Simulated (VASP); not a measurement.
# GaN (F-43m) in VASP: G0W0 quasiparticle levels with r2SCAN

Aim: the G0W0 quasiparticle levels of GaN with r2SCAN.

Program: VASP 6.6.1. These are calculated values, not measurements. Logs are shortened: lines on timing, memory, paths and dates and some standing lists are left out, and cuts for length are marked.

## Step 1: The cell of the first run

It takes space group F-43m (No. 216, cubic). The conventional cell has a = 4.498 Å, b = 4.498 Å, c = 4.498 Å, α = 90.00°, β = 90.00°, γ = 90.00°. Within 2.6 Å of Ga (site symmetry -43m) lie 4 N at 1.95 Å. N (site symmetry -43m) has 4 Ga at 1.95 Å within 2.6 Å.

## Step 2: G0W0 quasiparticle levels, r2SCAN

POSCAR reads:

```
GaN
1.0
    0.0000000000      2.2489525415      2.2489525415
    2.2489525415      0.0000000000      2.2489525415
    2.2489525415      2.2489525415      0.0000000000
Ga N
1 1
Direct
    0.0000000000      0.0000000000      0.0000000000
    0.2500000000      0.2500000000      0.2500000000
```

INCAR.step1 reads:

```
ALGO     = Normal         # electronic algorithm
EDIFF    = 1E-8           # SCF threshold, eV
ENCUT    = 500            # plane-wave cutoff, eV
ISMEAR   = 0              # smearing method
LASPH    = T              # aspherical terms in the spheres
LCHARG   = F              # write CHGCAR
LMIXTAU  = T            
LREAL    = F              # projectors in reciprocal space
LWAVE    = T              # write WAVECAR
METAGGA  = R2SCAN         # meta-GGA
NELM     = 80             # most SCF steps
PREC     = Accurate       # precision mode
SIGMA    = 0.01           # smearing width, eV
```

INCAR.step2 reads:

```
ALGO     = Exact          # electronic algorithm
EDIFF    = 1E-8           # SCF threshold, eV
ENCUT    = 500            # plane-wave cutoff, eV
ISMEAR   = 0              # smearing method
ISTART   = 1            
LASPH    = T              # aspherical terms in the spheres
LCHARG   = F              # write CHGCAR
LMIXTAU  = T            
LOPTICS  = T              # frequency-dependent dielectric function
LREAL    = F              # projectors in reciprocal space
LWAVE    = T              # write WAVECAR
METAGGA  = R2SCAN         # meta-GGA
NBANDS   = 39             # bands
NELM     = 1              # most SCF steps
PREC     = Accurate       # precision mode
SIGMA    = 0.01           # smearing width, eV
```

INCAR.step3 reads:

```
ALGO     = EVGW0          # electronic algorithm
EDIFF    = 1E-8           # SCF threshold, eV
ENCUT    = 500            # plane-wave cutoff, eV
ENCUTGW  = 100.0          # cutoff of the response function
ISMEAR   = 0              # smearing method
ISTART   = 1            
LASPH    = T              # aspherical terms in the spheres
LCHARG   = F              # write CHGCAR
LMIXTAU  = T            
LREAL    = F              # projectors in reciprocal space
LWAVE    = F              # write WAVECAR
METAGGA  = R2SCAN         # meta-GGA
NBANDS   = 39             # bands
NBANDSGW = 17           
NELMGW   = 1            
NOMEGA   = 48             # frequency points
PREC     = Accurate       # precision mode
PRECFOCK = Fast         
SIGMA    = 0.01           # smearing width, eV
```

KPOINTS reads:

```
k-points
0
Gamma
  4 4 4
```

Potentials or basis: VASP PAW PBE potentials, release 64 (Ga_d_GW, N_GW).

Started as:

```bash
> cat potpaw_PBE.64/Ga_d_GW/POTCAR potpaw_PBE.64/N_GW/POTCAR > POTCAR
> cp INCAR.step1 INCAR
> mpirun -np 1 vasp_std > vasp.out
> cp INCAR.step2 INCAR
> mpirun -np 1 vasp_std > vasp.out
> cp INCAR.step3 INCAR
> mpirun -np 1 vasp_std > vasp.out
```

OUTCAR:

```text
EDIFF = 1E-8
   ENCUT = 500
   ENCUTGW = 100.0
   ISMEAR = 0
   ISTART = 1
   LASPH = T
   LREAL = F
   METAGGA = R2SCAN
   NELMGW = 1
   PREC = Accurate
   PRECFOCK = Fast

 ion  position               nearest neighbor table
   1  0.000  0.000  0.000-   2 1.95   2 1.95   2 1.95   2 1.95
   2  0.250  0.250  0.250-   1 1.95   1 1.95   1 1.95   1 1.95

  LATTYP: Found a face centered cubic cell.
 ALAT       =     4.4979050830

  Lattice vectors:

 A1 = (   0.0000000000,   2.2489525415,   2.2489525415)
 A2 = (   2.2489525415,   0.0000000000,   2.2489525415)
 A3 = (   2.2489525415,   2.2489525415,   0.0000000000)

Analysis of symmetry for initial positions (statically):
=====================================================================
 Subroutine PRICEL returns:
 Original cell was already a primitive cell.

 Routine SETGRP: Setting up the symmetry group for a
 face centered cubic supercell.

 Subroutine GETGRP returns: Found 24 space group operations
 (whereof 24 operations were pure point group operations)
 out of a pool of 48 trial point group operations.

The static configuration has the point symmetry T_d .

Analysis of symmetry for dynamics (positions and initial velocities):
=====================================================================
 Subroutine PRICEL returns:
 Original cell was already a primitive cell.

 Routine SETGRP: Setting up the symmetry group for a
 face centered cubic supercell.

 Subroutine GETGRP returns: Found 24 space group operations
 (whereof 24 operations were pure point group operations)
 out of a pool of 48 trial point group operations.

The dynamic configuration has the point symmetry T_d .

 Subroutine INISYM returns: Found 24 space group operations
 (whereof 24 operations are pure point group operations),
 and found     1 'primitive' translations

----------------------------------------------------------------------------------------

                                     Primitive cell

  volume of cell :      22.7494

  direct lattice vectors                    reciprocal lattice vectors
     0.000000000  2.248952542  2.248952542    -0.222325723  0.222325723  0.222325723
     2.248952542  0.000000000  2.248952542     0.222325723 -0.222325723  0.222325723
     2.248952542  2.248952542  0.000000000     0.222325723  0.222325723 -0.222325723

  length of vectors
     3.180499185  3.180499185  3.180499185     0.385079448  0.385079448  0.385079448

  position of ions in fractional coordinates (direct lattice)
     0.000000000  0.000000000  0.000000000
     0.250000000  0.250000000  0.250000000

  ion indices of the primitive-cell ions
   primitive index   ion index
                 1           1
                 2           2

----------------------------------------------------------------------------------------

 KPOINTS: k-points

Automatic generation of k-mesh.
 Grid dimensions read from file:
 generate k-points for:    4    4    4

 Generating k-lattice:

  Cartesian coordinates                     Fractional coordinates (reciprocal lattice)
    -0.055581431  0.055581431  0.055581431     0.250000000  0.000000000  0.000000000
     0.055581431 -0.055581431  0.055581431     0.000000000  0.250000000  0.000000000
     0.055581431  0.055581431 -0.055581431     0.000000000  0.000000000  0.250000000

  Length of vectors
     0.096269862  0.096269862  0.096269862

  Shift w.r.t. Gamma in fractional coordinates (k-lattice)
     0.000000000  0.000000000  0.000000000

 Subroutine IBZKPT returns following result:
 ===========================================

 Found      8 irreducible k-points:

 Following reciprocal coordinates:
            Coordinates               Weight
  0.000000  0.000000  0.000000      1.000000
  0.250000  0.000000  0.000000      8.000000
  0.500000  0.000000  0.000000      4.000000
  0.250000  0.250000  0.000000      6.000000
  0.500000  0.250000  0.000000     24.000000
 -0.250000  0.250000  0.000000     12.000000
  0.500000  0.500000  0.000000      3.000000
 -0.250000  0.500000  0.250000      6.000000
   k-points           NKPTS =      8   k-points in BZ     NKDIM =     64   number of bands    NBANDS=     39
   number of dos      NEDOS =    301   number of ions     NIONS =      2
   total plane-waves  NPLWV =  13824
   dimension x,y,z NGX =    24 NGY =   24 NGZ =   24
   dimension x,y,z NGXF=    48 NGYF=   48 NGZF=   48
   ions per type =               1   1
   NGX,Y,Z   is equivalent  to a cutoff of  12.54, 12.54, 12.54 a.u.
   NGXF,Y,Z  is equivalent  to a cutoff of  25.09, 25.09, 25.09 a.u.
 SYSTEM =  unknown system
   PREC   = accura    normal or accurate (medium, high low for compatibility)
   ISTART =      1    job   : 0-new  1-cont  2-samecut
   ICHARG =      0    charge: 1-file 2-atom 10-const
   ISPIN  =      1    spin polarized calculation?
   LNONCOLLINEAR =      F non collinear calculations
   LSORBIT =      F    spin-orbit coupling
   LASPH  =      T    aspherical Exc in radial PAW
   ENCUT  =  500.0 eV  36.75 Ry    6.06 a.u.   5.80  5.80  5.80*2*pi/ulx,y,z
   NELM   =     60;   NELMIN=  2; NELMDL=  0     # of ELM steps
   EDIFF  = 0.1E-07   stopping-criterion for ELM
   LREAL  =      F    real-space projection
   EDIFFG = 0.1E-06   stopping-criterion for IOM
   NSW    =      0    number of steps for IOM
   IBRION =     -1    ionic relax: 0-MD 1-quasi-New 2-CG
   NFREE  =      0    steps in history (QN), initial steepest desc. (CG)
   ISIF   =      0    stress and relaxation
   ISYM   =      3    0-nonsym 1-usesym 2-fastsym
   POTIM  = 0.5000    time-step for ionic-motion
   TEBEG  =    0.0;   TEEND  =   0.0 temperature during run
   PSTRESS=    0.0 pullay stress
   NELECT =      18.0000    total number of electrons
   NUPDOWN=      -1.0000    fix difference up-down
   EMIN   =  10.00;   EMAX   =-10.00  energy-range for DOS
   EFERMI =   0.00;   METHOD = LEGACY
   ISMEAR =     0;   SIGMA  =   0.01  broadening in eV -4-tet -1-fermi 0-gaus
   EFERMI_NEDOS =   21; number of points for ismear=-14 and -15
   IALGO  =     38    algorithm
   IMIX   =      4    mixing-type and parameters
     AMIX     =   0.40;   BMIX     =  1.00
     AMIX_MAG =   1.60;   BMIX_MAG =  1.00
  volume/ion in A,a.u.               =      11.37        76.76
  Fermi-wavevector in a.u.,A,eV,Ry     =   1.514173  2.861371 31.194330  2.292719
  Thomas-Fermi vector in A             =   2.623866
   LORBIT       =      0    0 simple, 1 ext, 2 COOP (PROOUT), +10 PAW based schemes
   METAGGA = R2SCAN    functional components
   LHFCALC =     T    Hartree Fock is set to
   PRECFOCK=fast      Normal, Fast or Accurate (Low or Medium for compatibility)
   ENCUT4O =  -1.0   cutoff for four orbital integrals eV
   NKREDX  =     1    reduce k-point grid by
   NKREDY  =     1    reduce k-point grid by
   NKREDZ  =     1    reduce k-point grid by
   AEXX    =    1.0000 exact exchange contribution
   HFSCREEN=    0.0000 screening length (either q_TF or 0.3 A-1)
   HFSCREENC=   0.0000 screening length for correlation (either q_TF or 0.3 A-1)
   ENCUTFOCK=  -1.0 apply spherical cutoff to Coloumb kernel
   IVDW    =     0    specifies the selected vdW correction
   LEPSILON=     F    determine dielectric tensor
   LRPA    =     F    only Hartree local field effects (RPA)
   LRPAFORCE           =     F    calculate RPA forces
   ENCUTGW             = 100.0    cutoff for response function in eV
   ENCUTGWSOFT         =  80.0    soft cutoff for Coulomb kernel in GW response function in eV
   ENCUTLF             =  -1.0    cutoff for local field effects
   NELMGW              =     1    number of iterations in solving QP/BSE equation
   NELMHF              =     1    number of iterations in the inner HF iteration
   NKREDLFX            =     1    NKREDLFY  =   1   NKREDLFZ  =   1
 non-spin polarized calculation
 Gauss-broadening in eV      SIGMA  =   0.01
  energy-cutoff  :      500.00
  volume of cell :       22.75
 maximum number of plane-waves:       604
  NGX = 14; NGY = 14; NGZ = 14
   NGX = 11   NGY = 11   NGZ = 11
 maximum number of plane-waves:        59
 NGX is ok and might be reduce to    14

 QP shifts <psi_nk| G(iteration)W_0 |psi_nk>: iteration 1
 for sc-GW calculations column KS-energies equals QP-energies in previous step
 and V_xc(KS)=  KS-energies - (<T + V_ion + V_H > + <T+V_H+V_ion>^1  + <V_x>^1)

 k-point   1 :       0.0000    0.0000    0.0000
  band No.  KS-energies  QP-energies   sigma(KS)   V_xc(KS)     V^pw_x(r,r')   Z            occupation Imag(sigma)

      1     -11.8427     -12.0427     -16.4216     -16.1280     -24.7946       0.6813       2.0000       1.1322
      2      -8.9763     -11.7406     -26.2570     -22.4963     -34.8824       0.7351       2.0000       0.2593
      3      -8.9763     -11.7406     -26.2570     -22.4963     -34.8824       0.7351       2.0000       0.2593
      4      -8.9763     -11.7406     -26.2570     -22.4963     -34.8824       0.7351       2.0000       0.2593
      5      -8.6219     -11.5302     -26.7397     -22.8146     -35.3038       0.7409       2.0000       0.1994
      6      -8.6219     -11.5302     -26.7397     -22.8146     -35.3038       0.7409       2.0000       0.1994
[... 9 lines left out ...]
     16      24.6267      24.7117      -8.8774      -8.9861      -2.9374       0.7809       0.0000      -0.6754
     17      24.6267      24.7117      -8.8774      -8.9861      -2.9374       0.7809       0.0000      -0.6754

 k-point   2 :       0.2500    0.0000    0.0000
  band No.  KS-energies  QP-energies   sigma(KS)   V_xc(KS)     V^pw_x(r,r')   Z            occupation Imag(sigma)

      1     -11.2882     -11.7016     -17.8876     -17.2916     -26.2944       0.6937       2.0000       1.0096
      2      -8.9109     -11.6946     -26.3488     -22.5658     -34.9752       0.7359       2.0000       0.2551
      3      -8.9109     -11.6946     -26.3488     -22.5658     -34.9752       0.7359       2.0000       0.2551
      4      -8.6172     -11.5301     -26.7417     -22.8186     -35.3139       0.7425       2.0000       0.2019
      5      -8.6172     -11.5301     -26.7417     -22.8186     -35.3139       0.7425       2.0000       0.2019
      6      -8.6103     -11.1145     -25.0419     -21.6463     -33.4552       0.7375       2.0000       0.3329
[... 9 lines left out ...]
     16      22.5220      22.9730      -9.8057     -10.3768      -4.5280       0.7897       0.0000      -0.3733
     17      28.7292      29.3378      -9.3747     -10.1418      -3.0758       0.7934       0.0000      -0.9374

 k-point   3 :       0.5000    0.0000    0.0000
  band No.  KS-energies  QP-energies   sigma(KS)   V_xc(KS)     V^pw_x(r,r')   Z            occupation Imag(sigma)
[... 85 lines left out ...]
      1     -10.6734     -11.8619     -21.5390     -19.8733     -30.1846       0.7135       2.0000       0.7007
      2      -8.8622     -11.6656     -26.0947     -22.2963     -34.6008       0.7380       2.0000       0.2331
      3      -8.6563     -11.5285     -26.7717     -22.8964     -35.4265       0.7411       2.0000       0.2413
      4      -8.6563     -11.5285     -26.7717     -22.8964     -35.4265       0.7411       2.0000       0.2413
      5      -8.5421     -11.4735     -26.8453     -22.9108     -35.4346       0.7450       2.0000       0.2008
      6      -7.0822      -8.7066     -22.9410     -20.7307     -30.9291       0.7349       2.0000       0.4455
[... 9 lines left out ...]
     16      30.3880      31.5216      -9.5953     -11.0018      -4.2262       0.8060       0.0000      -0.6635
     17      31.5635      32.5221      -9.9442     -11.1333      -4.3050       0.8061       0.0000      -0.8326

 k-point   8 :      -0.2500    0.5000    0.2500
  band No.  KS-energies  QP-energies   sigma(KS)   V_xc(KS)     V^pw_x(r,r')   Z            occupation Imag(sigma)

      1     -10.6756     -11.8386     -21.4613     -19.8241     -30.0984       0.7103       2.0000       0.7074
      2      -8.8028     -11.6197     -26.2999     -22.4874     -34.8553       0.7388       2.0000       0.2343
      3      -8.7849     -11.6459     -26.5637     -22.6983     -35.1913       0.7401       2.0000       0.2409
      4      -8.6257     -11.5279     -26.8109     -22.8998     -35.4403       0.7420       2.0000       0.2251
      5      -8.6103     -11.5110     -26.6992     -22.7908     -35.2718       0.7422       2.0000       0.2061
      6      -6.7989      -8.4655     -23.5751     -21.3044     -31.6306       0.7339       2.0000       0.4226
[... 9 lines left out ...]
     16      29.8225      30.7139     -11.1792     -12.3166      -4.6236       0.7837       0.0000      -1.1204
     17      29.9061      30.9232     -10.3098     -11.5572      -4.4906       0.8154       0.0000      -0.9353
```

It took 60 s on 1 thread of Intel Xeon Platinum 8375C at 2.90GHz (Ice Lake), shared host; peak memory 0.21 GiB.

Results:

```yaml
Quasiparticle_gap: 3.02 eV
Least_direct_quasiparticle_gap: 3.02 eV
Band_gap_of_the_starting_levels_on_the_mesh: 2.14 eV
Least_direct_gap_of_the_starting_levels_on_the_mesh: 2.14 eV
```

Caveat: the k points lie up to 0.60 Å⁻¹ apart; bands, screening cutoff and mesh are small and nothing is extrapolated, so the quasiparticle values aren't converged.
